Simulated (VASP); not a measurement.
# Fe3N2 (Amm2) in VASP: single point with PBE

Aim: the single point of Fe3N2 with PBE.

Program: VASP 6.6.1. These are calculated values, not measurements. Logs are shortened: lines on timing, memory, paths and dates and some standing lists are left out, and cuts for length are marked.

## (1) The cell of the first run

Symmetry: Amm2, No. 38, orthorhombic system. Conventional cell: a = 3.522 Å, b = 5.532 Å, c = 5.506 Å, α = 90.00°, β = 90.00°, γ = 90.00°. Fe (site symmetry m) has 2 N at 1.78 Å and 1 Fe at 2.34 Å within 2.4 Å. Fe (site symmetry mm2) has 4 N at 1.79 to 2.12 Å within 2.4 Å. N (site symmetry m) has 4 Fe at 1.78 to 2.12 Å within 2.4 Å.

The cell was generated, and may not be a known phase.

## (2) Single point, PBE, collinear spin, ferromagnetic start

The input, INCAR:

```
ALGO     = Normal         # electronic algorithm
EDIFF    = 1E-6           # SCF threshold, eV
ENCUT    = 600            # plane-wave cutoff, eV
GGA      = PE             # functional
GGA_COMPAT= F            
ISIF     = 2              # what is computed and relaxed
ISMEAR   = 0              # smearing method
ISPIN    = 2              # spin polarisation
LASPH    = T              # aspherical terms in the spheres
LCHARG   = F              # write CHGCAR
LMAXMIX  = 4              # l up to which the mixer works
LORBIT   = 11             # projections on sites
LREAL    = F              # projectors in reciprocal space
LWAVE    = F              # write WAVECAR
MAGMOM   = 4 4 4 0 0      # initial moments
NBANDS   = 29             # bands
NELM     = 200            # most SCF steps
PREC     = Accurate       # precision mode
SIGMA    = 0.15           # smearing width, eV
```

The input, KPOINTS:

```
k-points
0
Gamma
  3 3 3
```

The input, POSCAR:

```
Fe3N2
1.0
    3.5217023111      0.0000000000      0.0000000000
    0.0000000000      2.7660352996      2.7530114014
    0.0000000000     -2.7660352996      2.7530114014
Fe N
3 2
Direct
    0.5000000000      0.5205739420      0.0979720559
    0.5000000000      0.0979720559      0.5205739420
    0.0000000000      0.5749709819      0.5749709819
    0.0000000000      1.0326314456      0.5410801746
    0.0000000000      0.5410801746      1.0326314456
```

Potentials or basis: VASP PAW PBE potentials, release 64 (Fe, N).

On the command line:

```
cat potpaw_PBE.64/Fe/POTCAR potpaw_PBE.64/N/POTCAR > POTCAR
mpirun -np 1 vasp_std > vasp.out
```

OUTCAR:

```text
EDIFF = 1E-6
   ENCUT = 600
   GGA = PE
   ISIF = 2
   ISMEAR = 0
   ISPIN = 2
   LASPH = T
   LORBIT = 11
   LREAL = F
   NELM = 200
   PREC = Accurate

 ion  position               nearest neighbor table
   1  0.500  0.521  0.098-   5 1.78   5 1.78   2 2.34   3 2.57   3 2.57   3 2.70   3 2.70   2 2.79
                             2 2.79
   2  0.500  0.098  0.521-   4 1.78   4 1.78   1 2.34   3 2.57   3 2.57   3 2.70   3 2.70   1 2.79
                             1 2.79
   3  0.000  0.575  0.575-   4 1.79   5 1.79   5 2.12   4 2.12   1 2.57   2 2.57   1 2.57   2 2.57
                             2 2.70   1 2.70   2 2.70   1 2.70
   4  0.000  0.033  0.541-   2 1.78   2 1.78   3 1.79   3 2.12
   5  0.000  0.541  0.033-   1 1.78   1 1.78   3 1.79   3 2.12

  LATTYP: Found a base centered orthorhombic cell.
 ALAT       =     5.5060228028
 B/A-ratio  =     1.0047307825
 C/A-ratio  =     0.6396091039

  Lattice vectors:

 A1 = (   0.0000000000,   2.7660352996,   2.7530114014)
 A2 = (   0.0000000000,  -2.7660352996,   2.7530114014)
 A3 = (   3.5217023111,   0.0000000000,   0.0000000000)

Analysis of symmetry for initial positions (statically):
=====================================================================
 Subroutine PRICEL returns:
 Original cell was already a primitive cell.

 Routine SETGRP: Setting up the symmetry group for a
 base centered orthorhombic supercell.

 Subroutine GETGRP returns: Found  4 space group operations
 (whereof  4 operations were pure point group operations)
 out of a pool of  8 trial point group operations.

The static configuration has the point symmetry C_2v.

Analysis of symmetry for dynamics (positions and initial velocities):
=====================================================================
 Subroutine PRICEL returns:
 Original cell was already a primitive cell.

 Routine SETGRP: Setting up the symmetry group for a
 base centered orthorhombic supercell.

 Subroutine GETGRP returns: Found  4 space group operations
 (whereof  4 operations were pure point group operations)
 out of a pool of  8 trial point group operations.

The dynamic configuration has the point symmetry C_2v.

Analysis of structural, dynamic, and magnetic symmetry:
=====================================================================
 Subroutine PRICEL returns:
 Original cell was already a primitive cell.

 Routine SETGRP: Setting up the symmetry group for a
 base centered orthorhombic supercell.
[... 123 lines left out ...]
   LEPSILON=     F    determine dielectric tensor
   LRPA    =     F    only Hartree local field effects (RPA)
 spin polarized calculation
 Gauss-broadening in eV      SIGMA  =   0.15
  energy-cutoff  :      600.00
  volume of cell :       53.64
 maximum number of plane-waves:      1794
   NGX = 15   NGY = 15   NGZ = 15

 number of electron      34.0000000 magnetization      12.0000000

 number of electron      34.0000008 magnetization       2.0734326

 Free energy of the ion-electron system (eV)
  ---------------------------------------------------
  ext. energy  EPLUGINS =         0.00000000
  ---------------------------------------------------
  free energy    TOTEN  =       -40.30677454 eV

  energy without entropy =      -40.26547365  energy(sigma->0) =      -40.28612409

 E-fermi :   4.8832     XC(G=0): -12.0302

 val. band max:        4.8790456595   @ k =   0.0000   0.0000   0.0000
 cond. band min:       4.9072393948   @ k =   0.0000   0.0000   0.0000
 fundamental gap:      0.0281937353
 Fermi energy:         4.8831898500

 spin component 1

 k-point     1 :       0.0000    0.0000    0.0000
  band No.  band energies     occupation
      1     -11.6530      1.00000
      2     -10.0502      1.00000
      3      -0.4999      1.00000
      4      -0.0480      1.00000
      5       0.0850      1.00000
      6       0.2242      1.00000
[... 245 lines left out ...]
     28      16.3315      0.00000
     29      16.8269      0.00000
 Fermi energy:         4.8831898500

 spin component 2

 k-point     1 :       0.0000    0.0000    0.0000
  band No.  band energies     occupation
      1     -11.7557      1.00000
      2     -10.1589      1.00000
      3      -0.2309      1.00000
      4      -0.0614      1.00000
      5       0.2076      1.00000
      6       0.2836      1.00000
[... 245 lines left out ...]
     28      16.5140      0.00000
     29      16.7197      0.00000

------------------------ aborting loop because EDIFF is reached ----------------------------------------

  FORCE on cell =-STRESS in cart. coord.  units (eV):
  Direction    XX          YY          ZZ          XY          YZ          ZX
  --------------------------------------------------------------------------------------
  -------------------------------------------------------------------------------------
  Total        0.7682474      0.1248189      0.2584357      0.0000000      0.0000000      0.0000000
  in kB       22.9489754      3.7285731      7.7199543      0.0000000      0.0000000      0.0000000
  external PRESSURE =      11.4658343 kB  Pullay stress =       0.0000000 kB

 VOLUME and BASIS-vectors are now :
 -----------------------------------------------------------------------------
  energy-cutoff  :      600.00
  volume of cell :       53.64
      direct lattice vectors                 reciprocal lattice vectors
     3.521702311  0.000000000  0.000000000     0.283953586  0.000000000  0.000000000
     0.000000000  2.766035300  2.753011401     0.000000000  0.180764143  0.181619299
     0.000000000 -2.766035300  2.753011401     0.000000000 -0.180764143  0.181619299

 POSITION                                       TOTAL-FORCE (eV/Angst)
 -----------------------------------------------------------------------------------
      1.76085      1.16893      1.70286         0.000000     -0.060021      0.024116
      1.76085     -1.16893      1.70286         0.000000      0.060021      0.024116
      0.00000      0.00000      3.16580         0.000000      0.000000     -0.149300
      0.00000     -1.40639      1.57943         0.000000      0.032120      0.050534
      0.00000      1.40639      1.57943         0.000000     -0.032120      0.050534
 -----------------------------------------------------------------------------------
    total drift:                                0.000000     -0.000001      0.000199

  FREE ENERGIE OF THE ION-ELECTRON SYSTEM (eV)
  ---------------------------------------------------
  free  energy   TOTEN  =       -40.3067745420 eV

  energy  without entropy=      -40.2654736451  energy(sigma->0) =      -40.28612409

 total charge

# of ion       s       p       d       tot
------------------------------------------
    1        0.485   0.646   6.374   7.505
    2        0.485   0.646   6.374   7.505
    3        0.450   0.687   6.430   7.567
    4        1.281   2.419   0.000   3.700
    5        1.281   2.419   0.000   3.700
--------------------------------------------------
tot          3.982   6.817  19.178  29.978

 magnetization (x)

# of ion       s       p       d       tot
------------------------------------------
    1        0.007   0.013   1.664   1.684
    2        0.007   0.013   1.664   1.684
    3       -0.015  -0.015  -1.072  -1.103
    4       -0.008  -0.081   0.000  -0.089
    5       -0.008  -0.081   0.000  -0.089
--------------------------------------------------
tot         -0.018  -0.151   2.257   2.089
```

OSZICAR:

```text
N       E                     dE             d eps       ncg     rms          rms(c)
DAV:   1     0.319271965955E+03    0.31927E+03   -0.17134E+04   928   0.162E+03
DAV:   2    -0.587793312779E+01   -0.32515E+03   -0.29874E+03   948   0.350E+02
[... 12 lines left out ...]
DAV:  15    -0.403061538840E+02   -0.45063E-02   -0.26010E-02  1587   0.223E+00    0.289E-01
DAV:  16    -0.403067245669E+02   -0.57068E-03   -0.39816E-03  1477   0.742E-01    0.110E-01
DAV:  17    -0.403067514006E+02   -0.26834E-04   -0.28779E-04  1084   0.226E-01    0.481E-02
DAV:  18    -0.403067745680E+02   -0.23167E-04   -0.18201E-04  1353   0.184E-01    0.171E-02
DAV:  19    -0.403067749520E+02   -0.38402E-06   -0.12024E-05  1190   0.318E-02    0.827E-03
DAV:  20    -0.403067745420E+02    0.41006E-06   -0.17812E-06   574   0.169E-02
   1 F= -.40306775E+02 E0= -.40286124E+02  d E =-.413009E-01  mag=     2.0731
```

Wall time 47 s (1 thread of Intel Xeon 8481C, shared host); peak memory 0.2 GiB.

What came out:

* Free energy: -40.3068 eV
* Pressure: 1.1 GPa
* Largest force: 0.149 eV/Å
* Net moment: 2.07 μB per cell
* Site moments: Fe +1.68, -1.10 (each value once); N -0.09 μB
* Valence electrons inside the program's atomic spheres: Fe 7.50, 7.57 (each value once); N 3.70

Forces on the atoms (eV/Å):
```
Fe   0.000 -0.060  0.024
Fe   0.000  0.060  0.024
Fe   0.000  0.000 -0.149
N    0.000  0.032  0.051
N    0.000 -0.032  0.051
```

Caveat: the k points lie up to 0.59 Å⁻¹ apart; the run started ferromagnetic, and an antiferromagnetic order may lie lower in energy. With open d or f shells a metallic result of PBE can be an artefact of self-interaction; +U or a hybrid may open a gap.
